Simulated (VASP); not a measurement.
Cu: single point with r2SCAN

Cu:

```
Cu
1.0
     0.00000    1.79339    1.79339
     1.79339    0.00000    1.79339
     1.79339    1.79339    0.00000
Cu
1
Direct
  0.00000 0.00000 0.00000
```

```json
{
  "Program": "VASP 6.6.1",
  "Task": "single point",
  "Functional": "r2SCAN",
  "Potentials or basis": "VASP PAW PBE potentials, release 64 (Cu)",
  "Cutoff": "660 eV",
  "k mesh": "8 × 8 × 8",
  "Occupations": "fermi-dirac, width 0.05 eV",
  "Spin": "no spin polarisation",
  "Dipole correction": "no",
  "Further INCAR settings": "ALGO = Normal; EDIFF = 1e-06; NBANDS = 12"
}
```

```json
{"Pressure": "0.0 GPa", "Band gap on the k mesh": "zero (an odd number of electrons rules out a gap without spin polarisation)"}
```

Levels at points of the mesh, in eV from the Fermi level:
```csv
k point,band 2,band 3,band 4,band 5,band 6,band 7,band 8,band 9,band 10,band 11
"(0.00, 0.00, 0.00)",-3.14,-3.14,-3.14,-2.29,-2.29,23.64,26.86,26.86,26.86,29.27
"(0.50, 0.00, 0.00)",-3.18,-3.18,-1.68,-1.68,-1.05,4.16,22.14,23.59,23.59,26.48
"(0.50, 0.50, 0.00)",-4.63,-1.71,-1.52,-1.52,1.64,7.67,14.02,14.02,18.44,21.62
```

Run time: 14 s on 1 thread of Intel Xeon 8481C (shared host), peak memory 0.14 GiB.

Caveat: the k points lie up to 0.38 Å⁻¹ apart, too coarse for converged energies and pressures of a metal; the PAW data sets were made with another functional, which shifts forces and pressure a little.
